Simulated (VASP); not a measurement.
Input of a VASP 6.6.1 run:

File INCAR:

```
SYSTEM = Lu3Si4O14
  PREC = Accurate
  ENCUT = 520
  EDIFF = 1E-6
  ISMEAR = -1
  SIGMA = 0.05
  LREAL = .False.
  LASPH = .True.
  NELM = 120
  ALGO = Normal
  ISIF = 2
  LWAVE = .False.
  LCHARG = .False.
  GGA = PE
  NBANDS = 104
  GGA_COMPAT = .False.
```

Contents of KPOINTS:

```
Automatic mesh
0
Gamma
  3 3 2
  0 0 0
```

Contents of POSCAR:

```
Lu3Si4O14
1.0
    3.3665850000      4.3986660000      0.0000000000
    3.3665850000     -4.3986660000      0.0000000000
    1.9491140000      0.0000000000     -9.1777440000
Lu Si O
3 4 14
Direct
    0.6657061886      0.3330066838      0.0002273979
    0.2934251966      0.7051782145      0.4998074690
    0.6914486736      0.3071733047      0.5003330884
    0.2162395892      0.2041886628      0.3013330945
    0.7917482632      0.7897431098      0.2180497735
    0.2089464510      0.2076599246      0.7823684121
    0.7938566330      0.7824222572      0.6990145944
    0.0226589615     -0.0796145460      0.3029750013
    0.3283265557      0.3482575984      0.1376789329
    0.5871579477      0.6077935222      0.3556063451
    0.4146833521      0.0983569931      0.3897678994
    0.8868563504      0.6233048555      0.1051795518
    0.6855780278      1.0025652689      0.1364564102
    0.0758439409      0.3735958048      0.3943293690
    0.0767256207     -0.0228970831      0.6977758369
    0.3906693611      0.4117441597      0.6445167789
    0.6494409460      0.6697784756      0.8625748332
    0.3760740470      0.1120690055      0.8946941645
    0.9006489962      0.5843644681      0.6106830829
    0.6243019151      0.9224225271      0.6058977021
   -0.0026769606      0.3147533694      0.8644359660
```

Potentials or basis: VASP PAW PBE potentials, release 64 (Lu, Si, O).

Launch:

```sh
$ cat potpaw_PBE.64/Lu/POTCAR potpaw_PBE.64/Si/POTCAR potpaw_PBE.64/O/POTCAR > POTCAR
$ mpirun -np 1 vasp_std > vasp.out
```

(1) What does it give for the largest force?

(2) Predict the band gap on the k mesh.

(3) Predict the pressure.

Results:

(1) 0.068 eV/Å.

(2) zero (an odd number of electrons rules out a gap without spin polarisation).

(3) 8.1 GPa.

Caveat: the k points lie up to 0.40 Å⁻¹ apart, too coarse for converged energies and pressures of a metal; spin-orbit coupling is left out, which moves the levels of the heavy elements; an odd number of electrons without spin polarisation forces a metal; a magnetic or distorted state may lie lower.

Time and hardware: the PBE single point behind this (21 atoms in its input) took 8.2 min of wall time on one MPI rank of virtual AMD Turin. The host was shared with other jobs, which can slow a run.
